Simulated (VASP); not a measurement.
Set up this calculation in VASP 6.6.1, as the native input.

```
Task                   : single point
Functional             : PBE
Potentials or basis    : VASP PAW PBE potentials, release 64 (Ba_sv, P)
Cutoff                 : 520 eV
k mesh                 : 14 × 14 × 14
Occupations            : gaussian, width 0.1 eV
Spin                   : no spin polarisation
Dipole correction      : no
Further INCAR settings : ALGO = Normal; EDIFF = 1e-07; NBANDS = 14
```

The structure of BaP lies in POSCAR:

```
BaP
1.0
    3.9142724311      0.0000000000      0.0000000000
    0.0000000000      3.9142724311      0.0000000000
    0.0000000000      0.0000000000      3.9142724311
Ba P
1 1
Direct
    0.5000000000      0.5000000000      0.5000000000
    0.0000000000      0.0000000000      0.0000000000
```

The cell was generated, and may not be a known phase.

These files were run (other wordings do the same):

INCAR

```
SYSTEM = BaP
PREC = Accurate
ENCUT = 520
EDIFF = 1E-7
ISMEAR = 0
SIGMA = 0.1
LREAL = .FALSE.
LASPH = .TRUE.
NELM = 60
ALGO = Normal
ISIF = 2
LWAVE = .FALSE.
LCHARG = .TRUE.
GGA = PE
LELF = .TRUE.
LVHAR = .TRUE.
NBANDS = 14
```

KPOINTS

```
regular mesh
0
G
  14 14 14
  0 0 0
```

Potentials or basis: VASP PAW PBE potentials, release 64 (Ba_sv, P).

The run is started by

```console
$ cat potpaw_PBE.64/Ba_sv/POTCAR potpaw_PBE.64/P/POTCAR > POTCAR
$ mpirun -np 1 vasp_std > vasp.out
```

It gave:

| Item | Value |
| --- | --- |
| Pressure | 0.7 GPa |
| Band gap on the k mesh | zero (an odd number of electrons rules out a gap without spin polarisation) |

Caveat: spin-orbit coupling is left out, which moves the levels of the heavy elements; an odd number of electrons without spin polarisation forces a metal; a magnetic or distorted state may lie lower.

Wall time 49 s on 1 thread of Intel Xeon 8481C, with other jobs on the host, peak memory 0.24 GiB.
